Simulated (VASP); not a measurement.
Input of a VASP 6.6.1 run:

INCAR

```
SYSTEM = Mo
PREC = Accurate ; ENCUT = 600
EDIFF = 1E-6 ; ISMEAR = -1
SIGMA = 0.08 ; LREAL = .False.
LASPH = .True. ; NELM = 60
ALGO = Normal ; ISIF = 3
LWAVE = .False. ; LCHARG = .False.
GGA = PE ; IBRION = 2
NSW = 60 ; EDIFFG = -0.005
```

Contents of KPOINTS:

```
Automatic mesh
0
Gamma
  15 15 8
  0 0 0
```

File POSCAR:

```
Mo
1.0
    2.8252342238      0.0000000000      0.0000000000
   -1.4126171119      2.4467246095      0.0000000000
    0.0000000000      0.0000000000      4.5768794426
Mo
2
Direct
    0.3333333333      0.6666666667      0.2500000000
    0.6666666667      0.3333333333      0.7500000000
```

Potentials or basis: VASP PAW PBE potentials, release 64 (Mo_sv).

The run is started by

```sh
$ cat potpaw_PBE.64/Mo_sv/POTCAR > POTCAR
$ mpirun -np 1 vasp_std > vasp.out
```

Question: Estimate the space group after relaxing (to 0.1 Å).

Answer: P6_3/mmc (No. 194).

Question: Estimate the band gap on the k mesh.

Answer: Zero (bands 14 and 15 overlap by 1.85 eV).

The path:
```tsv
step	energy change (eV)	largest force (eV/Å)	pressure (GPa)	volume (Å³)
1	0.0000	0.0000	3.23	31.64
2	0.0087	0.0000	-7.01	33.12
3	-0.0073	0.0000	-1.10	32.23
4	-0.0270	0.0000	-1.72	32.36
5	-0.0579	0.0000	-2.45	32.70
6	-0.0611	0.0000	-2.49	32.58
7	-0.0629	0.0000	-2.54	32.62
8	-0.0326	0.0000	8.32	31.34
9	-0.0655	0.0000	-0.33	32.34
10	-0.0655	0.0000	-0.32	32.33
11	-0.0655	0.0000	-0.28	32.33
12	-0.0657	0.0000	0.14	32.25
13	-0.0657	0.0000	0.02	32.27
```

Cost: the PBE cell relaxation behind this (2 atoms in its input) took 3.5 min of wall time on one MPI rank of Intel Xeon 8481C. The host was shared with other jobs, which can slow a run.
